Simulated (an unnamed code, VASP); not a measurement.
La3Y2F in VASP and in the unnamed code

INCAR

```
PREC = Accurate
ENCUT = 600
EDIFF = 1E-7
ISMEAR = 0
SIGMA = 0.1
LREAL = False
LASPH = True
NELM = 80
ALGO = Normal
ISIF = 3
LWAVE = False
LCHARG = False
GGA = PE
IBRION = 2
NSW = 90
EDIFFG = -0.04
```

KPOINTS

```
Automatic mesh
0
Gamma
  3 3 4
```

POSCAR

```
La3Y2F
1.0
    6.6127714300      0.0000000000      0.0000000000
   -3.3063857100      5.7268280500      0.0000000000
    0.0000000000      0.0000000000      3.8811543000
La Y F
3 2 1
Direct
    0.0000000000      0.5000000000      0.0000000000
    0.5000000000      0.5000000000      0.0000000000
    0.5000000000      0.0000000000      0.0000000000
    0.6666666700      0.3333333300      0.5000000000
    0.3333333300      0.6666666700      0.5000000000
    0.0000000000      0.0000000000      0.5000000000
```

Input for the unnamed code:

```yaml
crystal:
  lattice:
    - [6.61277143, 0.0, 0.0]
    - [-3.30638571, 5.72682805, 0.0]
    - [0.0, 0.0, 3.8811543]
  atoms:
    - { symbol: La, position: [0.0, 0.5, 0.0] }
    - { symbol: La, position: [0.5, 0.5, 0.0] }
    - { symbol: La, position: [0.5, 0.0, 0.0] }
    - { symbol: "Y", position: [0.66666667, 0.33333333, 0.5] }
    - { symbol: "Y", position: [0.33333333, 0.66666667, 0.5] }
    - { symbol: F, position: [0.0, 0.0, 0.5] }
basis:
  ecutwfc: 420
kpoints:
  mp_grid: { grid: [3, 3, 4] }
hamiltonian:
  xc: pbe
scf:
  occupations: { method: gaussian, width: 0.1 }
  lower_state_search: "off"
output:
  forces: true
  stress: true
  eigenvalues: true
relax:
  adjacent_minimum: "off"
  f_tol: 0.04
  max_steps: 70
  cell: { stress_tol: 0.4 }
```

Change from the starting cell: species swapped into the HoB2Rh3 type (P6/mmm, No. 191).

Alike in both runs: task relaxation of cell and atoms; functional PBE; k mesh 3 × 3 × 4; occupations gaussian, width 0.1 eV; no spin polarisation.

```csv
,VASP,unnamed code
version,VASP 6.6.1,unnamed code
potentials or method,"VASP PAW PBE potentials, release 64 (La, Y_sv, F)","scalar-relativistic, plane waves, PAW"
plane-wave cutoff (eV),600,420
valence electrons in the cell,62,62
```

|  | VASP | unnamed code | unnamed code less VASP |
| --- | --- | --- | --- |
| gap on the k mesh at the Fermi level, each at its own relaxed structure (eV) | none | none | - |
| relaxed volume (Å³/atom) | 36.04 | 36.12 | +0.075 |
| relaxed length of the cell vector where the two differ most in proportion (Å) | 5.572 | 6.092 | +0.5202 |

A gap of «none» marks a metal or a gap that the smearing closes. One of these differences is far larger than is usual between the two programs; its cause wasn't traced.

The k mesh is coarse, so the values compare programs but aren't converged. Neither program's run includes spin-orbit coupling. Noted on VASP's run: the volume moved by over 15 %.

Run times:

- unnamed code: 60 s of wall time on 1 thread of an Intel Xeon 6975P-C (Granite Rapids), started by `dft run input.yaml --threads 1 --pin off --max-ram 2560MiB --backend cpu --events-out ev --progress --plain --runs-dir out`.

Each time is that of a single run on a shared host, so it is rough. The unnamed code's time covers its whole relaxation, of 20 steps. The unnamed code was a development build. These times show the scale of the cost.
